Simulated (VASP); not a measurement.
**Al2Cu: single point with LDA**

The system is Al2Cu.

```
CELL_PARAMETERS angstrom
4.04670 0.00000 0.00000
0.00000 4.04670 0.00000
0.00000 0.00000 2.81953
ATOMIC_POSITIONS crystal
Al 0.50000 0.00000 0.50000
Al 0.00000 0.50000 0.50000
Cu 0.00000 0.00000 0.00000
```

| Quantity | Value |
| --- | --- |
| Program | VASP 6.6.1 |
| Task | single point |
| Functional | LDA |
| Potentials or basis | VASP PAW LDA potentials, release 64 (Al, Cu) |
| Cutoff | 520 eV |
| k mesh | 10 × 10 × 14 |
| Occupations | fermi-dirac, width 0.15 eV |
| Spin | no spin polarisation |
| Dipole correction | no |
| Further INCAR settings | ALGO = Normal; EDIFF = 1e-06; NBANDS = 16 |

- Pressure: 0.3 GPa
- Band gap on the k mesh: zero (an odd number of electrons rules out a gap without spin polarisation)

Levels at points of the mesh, in eV from the Fermi level:
| k point | band 7 | band 8 | band 9 | band 10 | band 11 | band 12 |
| --- | --- | --- | --- | --- | --- | --- |
| (0.00, 0.00, 0.00) | -2.50 | -2.50 | -0.04 | 0.85 | 6.26 | 6.26 |
| (0.50, 0.00, 0.00) | -4.27 | -1.17 | 1.58 | 1.73 | 1.98 | 7.83 |
| (0.50, 0.50, 0.00) | -4.30 | -4.30 | -2.53 | 8.68 | 8.68 | 9.73 |
| (0.00, 0.00, 0.50) | -3.10 | 2.59 | 2.71 | 2.71 | 2.75 | 2.75 |
| (0.50, 0.00, 0.50) | -3.16 | -2.52 | -1.66 | 3.79 | 4.02 | 4.59 |
| (0.50, 0.50, 0.50) | -2.34 | -2.34 | -0.85 | -0.85 | 0.09 | 0.09 |

Run time: 54 s on 1 thread of Intel(R) Xeon(R) 6975P-C (Granite Rapids), on a shared host, peak memory 0.22 GiB.
